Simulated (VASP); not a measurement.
# ScAg3 (Pm-3m) in VASP: further runs

The runs below take ScAg3 through single point, relaxation of cell and atoms, with LDA.

Everything below comes from runs of VASP 6.6.1. Logs are shortened: lines on timing, memory, paths and dates and some standing lists are left out, and cuts for length are marked.

### 1 The cell of the first run

It takes space group Pm-3m (No. 221, cubic). The conventional cell has a = 4.103 Å, b = 4.103 Å, c = 4.103 Å, α = 90.00°, β = 90.00°, γ = 90.00°. Within 3.8 Å of Sc (site symmetry m-3m) lie 12 Ag at 2.90 Å. Within 3.8 Å of Ag (site symmetry 4/mmm) lie 4 Sc at 2.90 Å and 8 Ag at 2.90 Å.

### 2 Single point, LDA

Input file INCAR:

```
PREC     = Accurate       # precision mode
ENCUT    = 500            # plane-wave cutoff, eV
EDIFF    = 1E-6           # SCF threshold, eV
ISMEAR   = 1              # smearing method
SIGMA    = 0.05           # smearing width, eV
LREAL    = F              # projectors in reciprocal space
LASPH    = T              # aspherical terms in the spheres
NELM     = 120            # most SCF steps
ALGO     = Normal         # electronic algorithm
ISIF     = 2              # what is computed and relaxed
LWAVE    = F              # write WAVECAR
LCHARG   = F              # write CHGCAR
GGA      = CA             # functional
NBANDS   = 30             # bands
GGA_COMPAT= F
```

Input file KPOINTS:

```
Automatic mesh
0
Gamma
  5 5 5
```

Input file POSCAR:

```
ScAg3
1.0
    4.1027250049      0.0000000000      0.0000000000
    0.0000000000      4.1027250049      0.0000000000
    0.0000000000      0.0000000000      4.1027250049
Sc Ag
1 3
Direct
    0.0000000000      0.0000000000      0.0000000000
    0.0000000000      0.5000000000      0.5000000000
    0.5000000000      0.0000000000      0.5000000000
    0.5000000000      0.5000000000      0.0000000000
```

Potentials or basis: VASP PAW LDA potentials, release 64 (Sc_sv, Ag).

Started as:

```
> cat potpaw_LDA.64/Sc_sv/POTCAR potpaw_LDA.64/Ag/POTCAR > POTCAR
> mpirun -np 1 vasp_std > vasp.out
```

OUTCAR:

```text
PREC = Accurate
   ENCUT = 500
   EDIFF = 1E-6
   ISMEAR = 1
   LREAL = F
   LASPH = T
   NELM = 120
   ISIF = 2
   GGA = CA

 ion  position               nearest neighbor table
   1  0.000  0.000  0.000-   2 2.90   3 2.90   4 2.90   2 2.90   3 2.90   2 2.90   4 2.90   2 2.90
                             3 2.90   4 2.90   3 2.90   4 2.90
   2  0.000  0.500  0.500-   1 2.90   3 2.90   4 2.90   1 2.90   4 2.90   1 2.90   3 2.90   1 2.90
                             3 2.90   4 2.90   4 2.90   3 2.90
   3  0.500  0.000  0.500-   1 2.90   2 2.90   4 2.90   1 2.90   4 2.90   2 2.90   4 2.90   4 2.90
                             1 2.90   2 2.90   1 2.90   2 2.90
   4  0.500  0.500  0.000-   1 2.90   2 2.90   3 2.90   2 2.90   3 2.90   1 2.90   3 2.90   3 2.90
                             1 2.90   2 2.90   2 2.90   1 2.90

  LATTYP: Found a simple cubic cell.
 ALAT       =     4.1027250049

  Lattice vectors:

 A1 = (   4.1027250049,   0.0000000000,   0.0000000000)
 A2 = (   0.0000000000,   4.1027250049,   0.0000000000)
 A3 = (   0.0000000000,   0.0000000000,   4.1027250049)

Analysis of symmetry for initial positions (statically):
=====================================================================
 Subroutine PRICEL returns:
 Original cell was already a primitive cell.

 Routine SETGRP: Setting up the symmetry group for a
 simple cubic supercell.

 Subroutine GETGRP returns: Found 48 space group operations
 (whereof 48 operations were pure point group operations)
 out of a pool of 48 trial point group operations.

The static configuration has the point symmetry O_h .

Analysis of symmetry for dynamics (positions and initial velocities):
=====================================================================
 Subroutine PRICEL returns:
 Original cell was already a primitive cell.

 Routine SETGRP: Setting up the symmetry group for a
 simple cubic supercell.

 Subroutine GETGRP returns: Found 48 space group operations
 (whereof 48 operations were pure point group operations)
 out of a pool of 48 trial point group operations.

The dynamic configuration has the point symmetry O_h .

 Subroutine INISYM returns: Found 48 space group operations
 (whereof 48 operations are pure point group operations),
 and found     1 'primitive' translations

----------------------------------------------------------------------------------------

                                     Primitive cell

  volume of cell :      69.0585

  direct lattice vectors                    reciprocal lattice vectors
     4.102725005  0.000000000  0.000000000     0.243740441  0.000000000  0.000000000
     0.000000000  4.102725005  0.000000000     0.000000000  0.243740441  0.000000000
     0.000000000  0.000000000  4.102725005     0.000000000  0.000000000  0.243740441

  length of vectors
     4.102725005  4.102725005  4.102725005     0.243740441  0.243740441  0.243740441

  position of ions in fractional coordinates (direct lattice)
     0.000000000  0.000000000  0.000000000
     0.000000000  0.500000000  0.500000000
     0.500000000  0.000000000  0.500000000
     0.500000000  0.500000000  0.000000000

  ion indices of the primitive-cell ions
   primitive index   ion index
                 1           1
                 2           2
                 3           3
                 4           4

----------------------------------------------------------------------------------------

 KPOINTS: Automatic mesh

Automatic generation of k-mesh.
 Grid dimensions read from file:
 generate k-points for:    5    5    5

 Generating k-lattice:

  Cartesian coordinates                     Fractional coordinates (reciprocal lattice)
     0.048748088  0.000000000  0.000000000     0.200000000  0.000000000  0.000000000
     0.000000000  0.048748088  0.000000000     0.000000000  0.200000000  0.000000000
     0.000000000  0.000000000  0.048748088     0.000000000  0.000000000  0.200000000

  Length of vectors
     0.048748088  0.048748088  0.048748088

  Shift w.r.t. Gamma in fractional coordinates (k-lattice)
     0.000000000  0.000000000  0.000000000

 Subroutine IBZKPT returns following result:
 ===========================================

 Found     10 irreducible k-points:

 Following reciprocal coordinates:
            Coordinates               Weight
  0.000000  0.000000  0.000000      1.000000
  0.200000  0.000000  0.000000      6.000000
  0.400000  0.000000  0.000000      6.000000
  0.200000  0.200000  0.000000     12.000000
  0.400000  0.200000  0.000000     24.000000
  0.400000  0.400000  0.000000     12.000000
  0.200000  0.200000  0.200000      8.000000
  0.400000  0.200000  0.200000     24.000000
  0.400000  0.400000  0.200000     24.000000
  0.400000  0.400000  0.400000      8.000000
   k-points           NKPTS =     10   k-points in BZ     NKDIM =     10   number of bands    NBANDS=     30
   number of dos      NEDOS =    301   number of ions     NIONS =      4
   total plane-waves  NPLWV =  27000
[... 34 lines left out ...]
     AMIX     =   0.40;   BMIX     =  1.00
     AMIX_MAG =   1.60;   BMIX_MAG =  1.00
  volume/ion in A,a.u.               =      17.26       116.51
  Fermi-wavevector in a.u.,A,eV,Ry     =   1.408705  2.662066 27.000069  1.984449
  Thomas-Fermi vector in A             =   2.530835
   LORBIT       =      0    0 simple, 1 ext, 2 COOP (PROOUT), +10 PAW based schemes
   GGA     = CA    functional components
   LHFCALC =     F    Hartree Fock is set to
   AEXX    =    0.0000 exact exchange contribution
   IVDW    =     0    specifies the selected vdW correction
   LEPSILON=     F    determine dielectric tensor
   LRPA    =     F    only Hartree local field effects (RPA)
 non-spin polarized calculation
 Methfessel and Paxton  Order N= 1 SIGMA  =   0.05
  energy-cutoff  :      500.00
  volume of cell :       69.06
 maximum number of plane-waves:      1767
 NGX is ok and might be reduce to    30

 number of electron      44.0000015 magnetization

 Free energy of the ion-electron system (eV)
  ---------------------------------------------------
  ext. energy  EPLUGINS =         0.00000000
  ---------------------------------------------------
  free energy    TOTEN  =       -18.44632904 eV

  energy without entropy =      -18.44229445  energy(sigma->0) =      -18.44498418

 E-fermi :   7.9211     XC(G=0): -12.3351

 val. band max:        7.9122875823   @ k =   0.4000   0.2000   0.0000
 cond. band min:       8.0853004829   @ k =   0.4000   0.2000   0.2000
 fundamental gap:      0.1730129006
 Fermi energy:         7.9210577000

 k-point     1 :       0.0000    0.0000    0.0000
  band No.  band energies     occupation
      1     -41.6702      2.00000
      2     -20.6336      2.00000
      3     -20.6336      2.00000
      4     -20.6336      2.00000
      5       0.1632      2.00000
      6       1.2837      2.00000
[... 22 lines left out ...]
     29      15.4569      0.00000
     30      15.4569      0.00000

 k-point     2 :       0.2000    0.0000    0.0000
  band No.  band energies     occupation
      1     -41.6697      2.00000
      2     -20.6436      2.00000
      3     -20.6343      2.00000
      4     -20.6343      2.00000
      5       0.5769      2.00000
      6       1.4737      2.00000
[... 22 lines left out ...]
     29      14.9044      0.00000
     30      15.9301      0.00000

 k-point     3 :       0.4000    0.0000    0.0000
  band No.  band energies     occupation
      1     -41.6689      2.00000
      2     -20.6597      2.00000
      3     -20.6354      2.00000
      4     -20.6354      2.00000
      5       1.4820      2.00000
      6       1.8350      2.00000
[... 22 lines left out ...]
     29      14.1659      0.00000
     30      15.4962      0.00000

 k-point     4 :       0.2000    0.2000    0.0000
  band No.  band energies     occupation
      1     -41.6692      2.00000
      2     -20.6450      2.00000
      3     -20.6417      2.00000
      4     -20.6349      2.00000
      5       0.9493      2.00000
      6       1.6370      2.00000
[... 154 lines left out ...]
     29      13.4409      0.00000
     30      13.7668      0.00000

 k-point     9 :       0.4000    0.4000    0.2000
  band No.  band energies     occupation
      1     -41.6678      2.00000
      2     -20.6544      2.00000
      3     -20.6530      2.00000
      4     -20.6421      2.00000
      5       1.7339      2.00000
      6       1.8293      2.00000
[... 22 lines left out ...]
     29      13.4271      0.00000
     30      14.7274      0.00000

 k-point    10 :       0.4000    0.4000    0.4000
  band No.  band energies     occupation
      1     -41.6674      2.00000
      2     -20.6520      2.00000
      3     -20.6501      2.00000
      4     -20.6501      2.00000
      5       1.5034      2.00000
      6       1.5341      2.00000
[... 22 lines left out ...]
     29      13.3444      0.00000
     30      13.3444      0.00000

------------------------ aborting loop because EDIFF is reached ----------------------------------------

  FORCE on cell =-STRESS in cart. coord.  units (eV):
  Direction    XX          YY          ZZ          XY          YZ          ZX
  --------------------------------------------------------------------------------------
  -------------------------------------------------------------------------------------
  Total        0.1188831      0.1188831      0.1188831     -0.0000000      0.0000000      0.0000000
  in kB        2.7581231      2.7581231      2.7581231     -0.0000000      0.0000000      0.0000000
  external PRESSURE =       2.7581231 kB  Pullay stress =       0.0000000 kB

 VOLUME and BASIS-vectors are now :
 -----------------------------------------------------------------------------
  energy-cutoff  :      500.00
  volume of cell :       69.06
      direct lattice vectors                 reciprocal lattice vectors
     4.102725005  0.000000000  0.000000000     0.243740441  0.000000000  0.000000000
     0.000000000  4.102725005  0.000000000     0.000000000  0.243740441  0.000000000
     0.000000000  0.000000000  4.102725005     0.000000000  0.000000000  0.243740441

 POSITION                                       TOTAL-FORCE (eV/Angst)
 -----------------------------------------------------------------------------------
      0.00000      0.00000      0.00000         0.000000      0.000000      0.000000
      0.00000      2.05136      2.05136         0.000000      0.000000      0.000000
      2.05136      0.00000      2.05136         0.000000      0.000000      0.000000
      2.05136      2.05136      0.00000         0.000000      0.000000      0.000000
 -----------------------------------------------------------------------------------
    total drift:                                0.000000      0.000000     -0.000000

  FREE ENERGIE OF THE ION-ELECTRON SYSTEM (eV)
  ---------------------------------------------------
  free  energy   TOTEN  =       -18.4463290424 eV

  energy  without entropy=      -18.4422944482  energy(sigma->0) =      -18.44498418
```

It took 17 s on 1 thread of AMD EPYC (Zen 3), shared host; peak memory 0.12 GiB.

What came out:

| Property | Result |
| --- | --- |
| Free energy | -18.4463 eV |
| Pressure | 0.3 GPa |
| Band gap on the k mesh | zero (bands 22 and 23 overlap by 1.41 eV) |

Levels at points of the mesh, in eV from the Fermi level:
```csv
k point,band 18,band 19,band 20,band 21,band 22,band 23,band 24,band 25,band 26,band 27
"(0.00, 0.00, 0.00)",-3.20,-3.20,-3.20,1.03,1.03,1.54,1.54,1.54,2.32,2.32
```

### 3 Single point, LDA

This run uses another cell than the first one, of 34.00 Å³/atom.

Input file INCAR:

```
SYSTEM = ScAg3
ALGO = Normal
EDIFF = 1E-6
ENCUT = 500
GGA = CA
GGA_COMPAT = .False.
ISIF = 2
ISMEAR = 1
LASPH = .True.
LCHARG = .False.
LREAL = .False.
LWAVE = .False.
NBANDS = 30
NELM = 120
PREC = Accurate
SIGMA = 0.05
```

Input file KPOINTS:

```
k-points
0
Gamma
  5 5 5
  0 0 0
```

Input file POSCAR:

```
ScAg3
1.0
    5.1426979332      0.0000000000      0.0000000000
    0.0000000000      5.1426979332      0.0000000000
    0.0000000000      0.0000000000      5.1426979332
Sc Ag
1 3
Direct
    0.0000000000      0.0000000000      0.0000000000
    0.5000000000      0.0000000000      0.0000000000
    0.0000000000      0.0000000000      0.5000000000
    0.0000000000      0.5000000000      0.0000000000
```

Potentials or basis: VASP PAW LDA potentials, release 64 (Sc_sv, Ag).

Started as:

```
> cat potpaw_LDA.64/Sc_sv/POTCAR potpaw_LDA.64/Ag/POTCAR > POTCAR
> mpirun -np 1 vasp_std > vasp.out
```

Run time: 13 s. Hardware: 1 thread of Intel Xeon 8481C, shared host; peak memory 0.21 GiB.

Results (log left out):

- Free energy: -12.3875 eV
- Pressure: 0.2 GPa
- Band gap on the k mesh: zero (bands 22 and 23 overlap by 0.33 eV)

Levels at points of the mesh, in eV from the Fermi level:
```
           k point  band 18  band 19  band 20  band 21  band 22  band 23  band 24  band 25  band 26  band 27
(0.00, 0.00, 0.00)    -3.79    -3.75    -3.52    -0.02    -0.02     1.65     1.65     1.65     1.97     1.97
```

### 4 Relaxation of cell and atoms, LDA

This run uses another cell than the first one, of 34.00 Å³/atom.

Input file INCAR:

```
SYSTEM = ScAg3
PREC = Accurate
ENCUT = 500
EDIFF = 1E-7
ISMEAR = 1
SIGMA = 0.05
LREAL = .False.
LASPH = .True.
NELM = 120
ALGO = Normal
ISIF = 3
LWAVE = .False.
LCHARG = .False.
GGA = CA
IBRION = 2
NSW = 80
EDIFFG = -0.03
GGA_COMPAT = .False.
NELMIN = 4
```

Input file KPOINTS:

```
Automatic mesh
0
Gamma
  4 4 4
  0 0 0
```

POSCAR is that of step 3.

Started as:

```
> cat potpaw_LDA.64/Sc_sv/POTCAR potpaw_LDA.64/Ag/POTCAR > POTCAR
> mpirun -np 1 vasp_std > vasp.out
```

Wall time 88 s (1 thread of Intel Xeon 8481C, shared host); peak memory 0.22 GiB.

The run converged. Its results:

```
Free energy                           : -12.4062 eV
Relaxed volume                        : 33.63 Å³/atom
Relaxed cell                          : a = 5.124 Å, b = 5.124 Å, c = 5.124 Å, α = 90.00°, β = 90.00°, γ = 90.00°
Space group after relaxing (to 0.1 Å) : Pm-3m (No. 221)
Energy gained by relaxing             : 0.5 meV/atom
Ionic steps                           : 2
Pressure after relaxing               : -0.1 GPa
Band gap on the k mesh                : zero (bands 22 and 23 overlap by 0.33 eV)
```

Step by step:
```csv
step,energy change (eV),largest force (eV/Å),pressure (GPa),volume (Å³)
1,0.0000,0.0000,-0.36,136.01
2,-0.0021,0.0000,-0.10,134.53
```

Final structure:
```cif
data_structure
_symmetry_space_group_name_H-M 'P 1'
_symmetry_Int_Tables_number 1
_cell_length_a 5.1240
_cell_length_b 5.1240
_cell_length_c 5.1240
_cell_angle_alpha 90.000
_cell_angle_beta 90.000
_cell_angle_gamma 90.000
_cell_volume 134.53
loop_
_atom_site_label
_atom_site_type_symbol
_atom_site_fract_x
_atom_site_fract_y
_atom_site_fract_z
_atom_site_occupancy
Sc1 Sc 0.00000 0.00000 0.00000 1
Ag1 Ag 0.50000 0.00000 0.00000 1
Ag2 Ag 0.00000 0.00000 0.50000 1
Ag3 Ag 0.00000 0.50000 0.00000 1
```

Levels at points of the mesh, in eV from the Fermi level:
```tsv
k point	band 20	band 21	band 22	band 23	band 24	band 25
(0.00, 0.00, 0.00)	-3.48	0.09	0.09	1.74	1.74	1.74
(0.50, 0.00, 0.00)	-2.89	-1.87	0.13	0.64	1.34	1.34
(0.50, 0.50, 0.00)	-2.03	-0.93	-0.93	-0.20	0.56	0.60
(0.50, 0.50, 0.50)	-0.78	-0.17	-0.17	-0.17	0.01	0.01
```

Caveat: the highest band is partly filled, so the run has too few bands.

### 5 Single point, LDA

This run uses another cell than the first one, of 32.55 Å³/atom.

Input file INCAR:

```
SYSTEM = ScAg3
PREC = Accurate
ENCUT = 500
EDIFF = 1E-6
ISMEAR = 1
SIGMA = 0.05
LREAL = .FALSE.
LASPH = .TRUE.
NELM = 120
ALGO = Normal
ISIF = 2
LWAVE = .FALSE.
LCHARG = .TRUE.
GGA = CA
LELF = .TRUE.
LVHAR = .TRUE.
NBANDS = 30
GGA_COMPAT = .FALSE.
```

Input file KPOINTS:

```
regular mesh
0
G
  4 4 4
  0 0 0
```

Input file POSCAR:

```
ScAg3
1.0
    5.0681538982      0.0000000000      0.0000000000
    0.0000000000      5.0681538982      0.0000000000
    0.0000000000      0.0000000000      5.0681538982
Sc Ag
1 3
Direct
    0.0000000000      0.0000000000      0.0000000000
    0.5000000000      0.0000000000      0.0000000000
    0.0000000000      0.0000000000      0.5000000000
    0.0000000000      0.5000000000      0.0000000000
```

Started as:

```
> cat potpaw_LDA.64/Sc_sv/POTCAR potpaw_LDA.64/Ag/POTCAR > POTCAR
> mpirun -np 1 vasp_std > vasp.out
```

It took 52 s on 1 thread of Intel Xeon (Emerald Rapids), shared host; peak memory 0.21 GiB.

It converged, with:

| Item | Value |
| --- | --- |
| Free energy | -12.3965 eV |
| Pressure | 0.8 GPa |
| Band gap on the k mesh | zero (bands 22 and 23 overlap by 0.44 eV) |

Levels at points of the mesh, in eV from the Fermi level:
| k point | band 20 | band 21 | band 22 | band 23 | band 24 | band 25 |
| --- | --- | --- | --- | --- | --- | --- |
| (0.00, 0.00, 0.00) | -3.57 | 0.08 | 0.08 | 1.71 | 1.71 | 1.71 |
| (0.50, 0.00, 0.00) | -3.00 | -1.99 | 0.13 | 0.64 | 1.33 | 1.33 |
| (0.50, 0.50, 0.00) | -2.10 | -0.99 | -0.99 | -0.31 | 0.56 | 0.57 |
| (0.50, 0.50, 0.50) | -0.79 | -0.27 | -0.27 | -0.27 | 0.01 | 0.01 |

### 6 Single point, LDA

This run uses another cell than the first one, of 33.21 Å³/atom.

Input file INCAR:

```
PREC = Accurate
ENCUT = 500
EDIFF = 1E-6
ISMEAR = 1
SIGMA = 0.05
LREAL = F
LASPH = T
NELM = 120
ALGO = Normal
ISIF = 2
LWAVE = F
LCHARG = T
LELF = T
LVHAR = T
NBANDS = 30
GGA_COMPAT = F
```

Input file KPOINTS:

```
regular mesh
0
Gamma
  4 4 4
```

Input file POSCAR:

```
ScAg3
1.0
    5.1023992201      0.0000000000      0.0000000000
    0.0000000000      5.1023992201      0.0000000000
    0.0000000000      0.0000000000      5.1023992201
Sc Ag
1 3
Direct
    0.0000000000      0.0000000000      0.0000000000
    0.5000000000      0.0000000000      0.0000000000
    0.0000000000      0.0000000000      0.5000000000
    0.0000000000      0.5000000000      0.0000000000
```

Potentials or basis: VASP PAW LDA potentials, release 64 (Sc_sv, Ag).

Started as:

```
> cat potpaw_LDA.64/Sc_sv/POTCAR potpaw_LDA.64/Ag/POTCAR > POTCAR
> mpirun -np 1 vasp_std > vasp.out
```

It took 49 s on 1 thread of Intel Xeon (Emerald Rapids), shared host; peak memory 0.21 GiB.

It converged, with:

- Free energy: -12.4050 eV
- Pressure: 0.2 GPa
- Band gap on the k mesh: zero (bands 22 and 23 overlap by 0.37 eV)

Levels at points of the mesh, in eV from the Fermi level:
```csv
k point,band 19,band 20,band 21,band 22,band 23,band 24,band 25,band 26
"(0.00, 0.00, 0.00)",-3.78,-3.51,0.09,0.09,1.73,1.73,1.73,2.15
"(0.50, 0.00, 0.00)",-3.69,-2.93,-1.92,0.13,0.64,1.34,1.34,2.13
"(0.50, 0.50, 0.00)",-3.69,-2.05,-0.95,-0.95,-0.24,0.56,0.59,1.32
"(0.50, 0.50, 0.50)",-3.68,-0.78,-0.21,-0.21,-0.21,0.01,0.01,0.01
```

### 7 Overview

| task | cell | k mesh | gap on the mesh (eV) | pressure (GPa) |
| --- | --- | --- | --- | --- |
| single point | a = 4.103 Å, 4 atoms, atomic positions A | 5 × 5 × 5 | none | 0.3 |
| single point | a = 5.143 Å, 4 atoms, atomic positions B | 5 × 5 × 5 | none | 0.2 |
| relaxation of cell and atoms | relaxed from a = 5.143 Å, 4 atoms, atomic positions B | 4 × 4 × 4 | none | -0.1 |
| single point | a = 5.068 Å, 4 atoms, atomic positions B | 4 × 4 × 4 | none | 0.8 |
| single point | a = 5.102 Å, 4 atoms, atomic positions B | 4 × 4 × 4 | none | 0.2 |

Alike in all rows: level LDA; potentials or basis VASP PAW LDA potentials, release 64 (Sc_sv, Ag); no spin polarisation; cutoff (eV) 500; smearing methfessel-paxton 0.05 eV.

Caveats: the highest band is partly filled, so the run has too few bands (at least some runs).

Total energies depend on the potentials used, so only differences within one code and one set of settings carry meaning.

The gap in the log of VASP goes by the Fermi energy; the results here count the filled bands.